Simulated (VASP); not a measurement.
# Ta3B2N (P6mm) in VASP: single point with PBE

Aim: the single point of Ta3B2N with PBE.

All numbers are computed with VASP 6.6.1; they aren't measurements. Logs are shortened: lines on timing, memory, paths and dates and some standing lists are left out, and cuts for length are marked.

## 1. The cell of the first run

It takes space group P6mm (No. 183, hexagonal). Conventional cell: a = 4.939 Å, b = 4.939 Å, c = 4.125 Å, α = 90.00°, β = 90.00°, γ = 120.00°. Ta (site symmetry 2mm) has 2 B at 1.78 Å and 4 Ta at 2.47 Å within 2.5 Å. Within 2.4 Å of B (site symmetry 3m) lie 3 Ta at 1.78 Å. Within 3.9 Å of N (site symmetry 6mm) lie 6 B at 2.95 Å and 12 Ta at 3.07 to 3.37 Å.

The cell was generated, and may not be a known phase.

## 2. Single point, PBE, collinear spin

The input, INCAR:

```
PREC = Accurate ; ENCUT = 600
EDIFF = 1E-6 ; ISMEAR = 0
SIGMA = 0.1 ; LREAL = F
LASPH = T ; NELM = 200
ALGO = Normal ; ISIF = 2
LWAVE = F ; LCHARG = F
ISPIN = 2 ; MAGMOM = 1 1 1 0 0 0
LORBIT = 11 ; LMAXMIX = 4
GGA = PE ; NBANDS = 35
GGA_COMPAT = F
```

The input, KPOINTS:

```
Automatic mesh
0
Gamma
  6 6 4
```

The input, POSCAR:

```
Ta3B2N
1.0
    4.9393968100      0.0000000000      0.0000000000
   -2.4696984000      4.2776431200      0.0000000000
    0.0000000000      0.0000000000      4.1251041500
Ta B N
3 2 1
Direct
    0.5000000000      0.0000000000      0.3910249600
    0.0000000000      0.5000000000      0.3910249600
    0.5000000000      0.5000000000      0.3910249600
    0.3333333300      0.6666666700      0.6499078100
    0.6666666700      0.3333333300      0.6499078100
    0.0000000000      0.0000000000      0.8339446200
```

Potentials or basis: VASP PAW PBE potentials, release 64 (Ta_pv, B, N).

Launch:

```sh
$ cat potpaw_PBE.64/Ta_pv/POTCAR potpaw_PBE.64/B/POTCAR potpaw_PBE.64/N/POTCAR > POTCAR
$ mpirun -np 1 vasp_std > vasp.out
```

OUTCAR:

```text
PREC = Accurate
   ENCUT = 600
   EDIFF = 1E-6
   ISMEAR = 0
   LREAL = F
   LASPH = T
   NELM = 200
   ISIF = 2
   ISPIN = 2
   LORBIT = 11
   GGA = PE

 ion  position               nearest neighbor table
   1  0.500  0.000  0.391-   4 1.78   5 1.78   3 2.47   3 2.47   2 2.47   2 2.47
   2  0.000  0.500  0.391-   4 1.78   5 1.78   3 2.47   3 2.47   1 2.47   1 2.47
   3  0.500  0.500  0.391-   4 1.78   5 1.78   2 2.47   2 2.47   1 2.47   1 2.47
   4  0.333  0.667  0.650-   2 1.78   1 1.78   3 1.78
   5  0.667  0.333  0.650-   2 1.78   1 1.78   3 1.78
   6  0.000  0.000  0.834-

  LATTYP: Found a hexagonal cell.
 ALAT       =     4.9393968100
 C/A-ratio  =     0.8351432996

  Lattice vectors:

 A1 = (   4.9393968100,   0.0000000000,   0.0000000000)
 A2 = (  -2.4696984000,   4.2776431200,   0.0000000000)
 A3 = (   0.0000000000,   0.0000000000,   4.1251041500)

Analysis of symmetry for initial positions (statically):
=====================================================================
 Subroutine PRICEL returns:
 Original cell was already a primitive cell.

 Routine SETGRP: Setting up the symmetry group for a
 hexagonal supercell.

 Subroutine GETGRP returns: Found 12 space group operations
 (whereof 12 operations were pure point group operations)
 out of a pool of 24 trial point group operations.

The static configuration has the point symmetry C_6v.

Analysis of symmetry for dynamics (positions and initial velocities):
=====================================================================
 Subroutine PRICEL returns:
 Original cell was already a primitive cell.

 Routine SETGRP: Setting up the symmetry group for a
 hexagonal supercell.

 Subroutine GETGRP returns: Found 12 space group operations
 (whereof 12 operations were pure point group operations)
 out of a pool of 24 trial point group operations.

The dynamic configuration has the point symmetry C_6v.

Analysis of structural, dynamic, and magnetic symmetry:
=====================================================================
 Subroutine PRICEL returns:
 Original cell was already a primitive cell.

 Routine SETGRP: Setting up the symmetry group for a
 hexagonal supercell.

 Subroutine GETGRP returns: Found 12 space group operations
 (whereof 12 operations were pure point group operations)
 out of a pool of 24 trial point group operations.

The overall configuration has the point symmetry C_6v.

 Subroutine INISYM returns: Found 12 space group operations
 (whereof 12 operations are pure point group operations),
 and found     1 'primitive' translations

----------------------------------------------------------------------------------------

                                     Primitive cell

  volume of cell :      87.1592

  direct lattice vectors                    reciprocal lattice vectors
     4.939396810  0.000000000  0.000000000     0.202453870  0.116886796  0.000000000
    -2.469698400  4.277643120  0.000000000     0.000000000  0.233773593  0.000000000
     0.000000000  0.000000000  4.125104150     0.000000000  0.000000000  0.242418122

  length of vectors
     4.939396810  4.939396810  4.125104150     0.233773593  0.233773593  0.242418122

  position of ions in fractional coordinates (direct lattice)
     0.500000000  0.000000000  0.391024960
     0.000000000  0.500000000  0.391024960
     0.500000000  0.500000000  0.391024960
     0.333333330  0.666666670  0.649907810
     0.666666670  0.333333330  0.649907810
     0.000000000  0.000000000  0.833944620

  ion indices of the primitive-cell ions
   primitive index   ion index
                 1           1
                 2           2
                 3           3
                 4           4
                 5           5
                 6           6

----------------------------------------------------------------------------------------

 KPOINTS: Automatic mesh

Automatic generation of k-mesh.
 Grid dimensions read from file:
 generate k-points for:    6    6    4

 Generating k-lattice:

  Cartesian coordinates                     Fractional coordinates (reciprocal lattice)
     0.033742312  0.019481133  0.000000000     0.166666667  0.000000000  0.000000000
     0.000000000  0.038962265  0.000000000     0.000000000  0.166666667  0.000000000
     0.000000000  0.000000000  0.060604530     0.000000000  0.000000000  0.250000000

  Length of vectors
     0.038962265  0.038962265  0.060604530

  Shift w.r.t. Gamma in fractional coordinates (k-lattice)
     0.000000000  0.000000000  0.000000000

 Subroutine IBZKPT returns following result:
 ===========================================

 Found     21 irreducible k-points:

 Following reciprocal coordinates:
            Coordinates               Weight
  0.000000  0.000000  0.000000      1.000000
  0.166667  0.000000  0.000000      6.000000
  0.333333 -0.000000  0.000000      6.000000
  0.500000 -0.000000  0.000000      3.000000
  0.166667  0.166667  0.000000      6.000000
  0.333333  0.166667  0.000000     12.000000
[... 13 lines left out ...]
  0.333333  0.166667  0.500000     12.000000
  0.333333  0.333333  0.500000      2.000000
   k-points           NKPTS =     21   k-points in BZ     NKDIM =     21   number of bands    NBANDS=     35
   number of dos      NEDOS =    301   number of ions     NIONS =      6
   total plane-waves  NPLWV =  57600
   dimension x,y,z NGX =    40 NGY =   40 NGZ =   36
   dimension x,y,z NGXF=    80 NGYF=   80 NGZF=   72
   ions per type =               3   2   1
   NGX,Y,Z   is equivalent  to a cutoff of  13.46, 13.46, 14.51 a.u.
   NGXF,Y,Z  is equivalent  to a cutoff of  26.93, 26.93, 29.02 a.u.
 SYSTEM =  unknown system
   PREC   = accura    normal or accurate (medium, high low for compatibility)
   ISTART =      0    job   : 0-new  1-cont  2-samecut
   ICHARG =      2    charge: 1-file 2-atom 10-const
   ISPIN  =      2    spin polarized calculation?
   LNONCOLLINEAR =      F non collinear calculations
   LSORBIT =      F    spin-orbit coupling
   LASPH  =      T    aspherical Exc in radial PAW
   ENCUT  =  600.0 eV  44.10 Ry    6.64 a.u.   9.87  9.87  8.24*2*pi/ulx,y,z
   NELM   =    200;   NELMIN=  2; NELMDL= -5     # of ELM steps
   EDIFF  = 0.1E-05   stopping-criterion for ELM
   LREAL  =      F    real-space projection
   EDIFFG = 0.1E-04   stopping-criterion for IOM
   NSW    =      0    number of steps for IOM
   IBRION =     -1    ionic relax: 0-MD 1-quasi-New 2-CG
   NFREE  =      0    steps in history (QN), initial steepest desc. (CG)
   ISIF   =      2    stress and relaxation
   ISYM   =      2    0-nonsym 1-usesym 2-fastsym
   POTIM  = 0.5000    time-step for ionic-motion
   TEBEG  =    0.0;   TEEND  =   0.0 temperature during run
   PSTRESS=    0.0 pullay stress
   NELECT =      44.0000    total number of electrons
   NUPDOWN=      -1.0000    fix difference up-down
   EMIN   =  10.00;   EMAX   =-10.00  energy-range for DOS
   EFERMI =   0.00;   METHOD = LEGACY
   ISMEAR =     0;   SIGMA  =   0.10  broadening in eV -4-tet -1-fermi 0-gaus
   EFERMI_NEDOS =   21; number of points for ismear=-14 and -15
   IALGO  =     38    algorithm
   IMIX   =      4    mixing-type and parameters
     AMIX     =   0.40;   BMIX     =  1.00
     AMIX_MAG =   1.60;   BMIX_MAG =  1.00
  volume/ion in A,a.u.               =      14.53        98.03
  Fermi-wavevector in a.u.,A,eV,Ry     =   1.303531  2.463316 23.118914  1.699192
  Thomas-Fermi vector in A             =   2.434527
   LORBIT       =     11    0 simple, 1 ext, 2 COOP (PROOUT), +10 PAW based schemes
   GGA     = PE    functional components
   LHFCALC =     F    Hartree Fock is set to
   AEXX    =    0.0000 exact exchange contribution
   IVDW    =     0    specifies the selected vdW correction
   LEPSILON=     F    determine dielectric tensor
   LRPA    =     F    only Hartree local field effects (RPA)
 spin polarized calculation
 Gauss-broadening in eV      SIGMA  =   0.10
  energy-cutoff  :      600.00
  volume of cell :       87.16
 maximum number of plane-waves:      2936
 NGX is ok and might be reduce to    40

 number of electron      44.0000002 magnetization      -0.0730592

 number of electron      44.0000002 magnetization       0.0003762

 Free energy of the ion-electron system (eV)
  ---------------------------------------------------
  ext. energy  EPLUGINS =         0.00000000
  ---------------------------------------------------
  free energy    TOTEN  =       -31.94638964 eV

  energy without entropy =      -31.90269873  energy(sigma->0) =      -31.92454418

 E-fermi :   4.0428     XC(G=0): -11.2127

 val. band max:        4.0384334061   @ k =   0.3333   0.1667   0.2500
 cond. band min:       4.0542741920   @ k =   0.0000   0.0000   0.5000
 fundamental gap:      0.0158407859
 Fermi energy:         4.0428068260

 spin component 1

 k-point     1 :       0.0000    0.0000    0.0000
  band No.  band energies     occupation
      1     -32.8110      1.00000
      2     -30.8312      1.00000
      3     -30.8312      1.00000
      4     -30.2785      1.00000
      5     -29.6825      1.00000
      6     -29.6825      1.00000
[... 26 lines left out ...]
     33      10.7100      0.00000
     34      11.4919      0.00000

 k-point     2 :       0.1667    0.0000    0.0000
  band No.  band energies     occupation
      1     -32.6406      1.00000
      2     -30.8233      1.00000
      3     -30.7086      1.00000
      4     -30.2460      1.00000
      5     -29.7190      1.00000
      6     -29.6830      1.00000
[... 26 lines left out ...]
     33      10.4100      0.00000
     34      11.7055      0.00000
[... 664 lines left out ...]
     33       9.6823      0.00000
     34      10.6332      0.00000

 k-point    21 :       0.3333    0.3333    0.5000
  band No.  band energies     occupation
      1     -31.3534      1.00000
      2     -31.3534      1.00000
      3     -30.2768      1.00000
      4     -30.0049      1.00000
      5     -30.0049      1.00000
      6     -29.6966      1.00000
[... 26 lines left out ...]
     33       9.3947      0.00000
     34      10.7560      0.00000
 Fermi energy:         4.0428068260

 spin component 2

 k-point     1 :       0.0000    0.0000    0.0000
  band No.  band energies     occupation
      1     -32.8110      1.00000
      2     -30.8312      1.00000
      3     -30.8312      1.00000
      4     -30.2784      1.00000
      5     -29.6825      1.00000
      6     -29.6825      1.00000
[... 26 lines left out ...]
     33      10.7102      0.00000
     34      11.4919      0.00000

 k-point     2 :       0.1667    0.0000    0.0000
  band No.  band energies     occupation
      1     -32.6406      1.00000
      2     -30.8233      1.00000
      3     -30.7086      1.00000
      4     -30.2459      1.00000
      5     -29.7189      1.00000
      6     -29.6829      1.00000
[... 26 lines left out ...]
     33      10.4101      0.00000
     34      11.7055      0.00000
[... 664 lines left out ...]
     33       9.6824      0.00000
     34      10.6332      0.00000

 k-point    21 :       0.3333    0.3333    0.5000
  band No.  band energies     occupation
      1     -31.3534      1.00000
      2     -31.3534      1.00000
      3     -30.2768      1.00000
      4     -30.0049      1.00000
      5     -30.0049      1.00000
      6     -29.6966      1.00000
[... 26 lines left out ...]
     33       9.3947      0.00000
     34      10.7560      0.00000
 [bands above 34 left out]

------------------------ aborting loop because EDIFF is reached ----------------------------------------

  FORCE on cell =-STRESS in cart. coord.  units (eV):
  Direction    XX          YY          ZZ          XY          YZ          ZX
  --------------------------------------------------------------------------------------
  -------------------------------------------------------------------------------------
  Total       53.5924288     53.5924289     23.7453683      0.0000001      0.0000000      0.0000000
  in kB      985.1460911    985.1460926    436.4918201      0.0000012      0.0000000      0.0000000
  external PRESSURE =     802.2613346 kB  Pullay stress =       0.0000000 kB

 VOLUME and BASIS-vectors are now :
 -----------------------------------------------------------------------------
  energy-cutoff  :      600.00
  volume of cell :       87.16
      direct lattice vectors                 reciprocal lattice vectors
     4.939396810  0.000000000  0.000000000     0.202453870  0.116886796  0.000000000
    -2.469698400  4.277643120  0.000000000     0.000000000  0.233773593  0.000000000
     0.000000000  0.000000000  4.125104150     0.000000000  0.000000000  0.242418122

 POSITION                                       TOTAL-FORCE (eV/Angst)
 -----------------------------------------------------------------------------------
      2.46970      0.00000      1.61302         0.000000      0.000000    -11.744588
     -1.23485      2.13882      1.61302         0.000000      0.000000    -11.744588
      1.23485      2.13882      1.61302         0.000000     -0.000000    -11.744588
     -0.00000      2.85176      2.68094        -0.000000     -0.000000     17.243969
      2.46970      1.42588      2.68094         0.000000     -0.000000     17.243969
      0.00000      0.00000      3.44011         0.000000     -0.000000      0.745824
 -----------------------------------------------------------------------------------
    total drift:                                0.000000      0.000000      0.000353

  FREE ENERGIE OF THE ION-ELECTRON SYSTEM (eV)
  ---------------------------------------------------
  free  energy   TOTEN  =       -31.9463896355 eV

  energy  without entropy=      -31.9026987307  energy(sigma->0) =      -31.92454418

 total charge

# of ion       s       p       d       tot
------------------------------------------
    1        0.482   6.194   3.218   9.894
    2        0.482   6.194   3.218   9.894
    3        0.482   6.194   3.218   9.894
    4        0.927   1.517   0.000   2.444
    5        0.927   1.517   0.000   2.444
    6        1.369   1.932   0.000   3.300
--------------------------------------------------
tot          4.669  23.548   9.654  37.871

 magnetization (x)

# of ion       s       p       d       tot
------------------------------------------
    1        0.000   0.000   0.000   0.000
    2        0.000   0.000   0.000   0.000
    3        0.000   0.000   0.000   0.000
    4        0.000   0.000   0.000   0.000
    5        0.000   0.000   0.000   0.000
    6        0.000   0.000   0.000   0.000
--------------------------------------------------
tot          0.000   0.000   0.000   0.001
```

Run time: 6.3 min. Hardware: 1 thread of Oxide Virtual Turin-like, shared host; peak memory 0.31 GiB.

What came out:

| Quantity | Value |
| --- | --- |
| Free energy | -31.9464 eV |
| Pressure | 80.2 GPa |
| Largest force | 17.244 eV/Å |
| Band gap on the k mesh | zero (filled and empty bands overlap) |
| Net moment | 0.00 μB per cell |
| Valence electrons inside the program's atomic spheres | Ta 9.89; B 2.44; N 3.30 |

Forces in eV/Å, atoms in the order of the input:
```
Ta    0.000   0.000 -11.745
Ta    0.000   0.000 -11.745
Ta    0.000   0.000 -11.745
B     0.000   0.000  17.244
B     0.000   0.000  17.244
N     0.000   0.000   0.746
```

Caveat: the k points lie up to 0.38 Å⁻¹ apart, too coarse for converged energies and pressures of a metal; spin-orbit coupling is left out, which moves the levels of the heavy elements; forces of over 1 eV/Å act on the atoms, so gaps and moduli don't describe the material at rest.
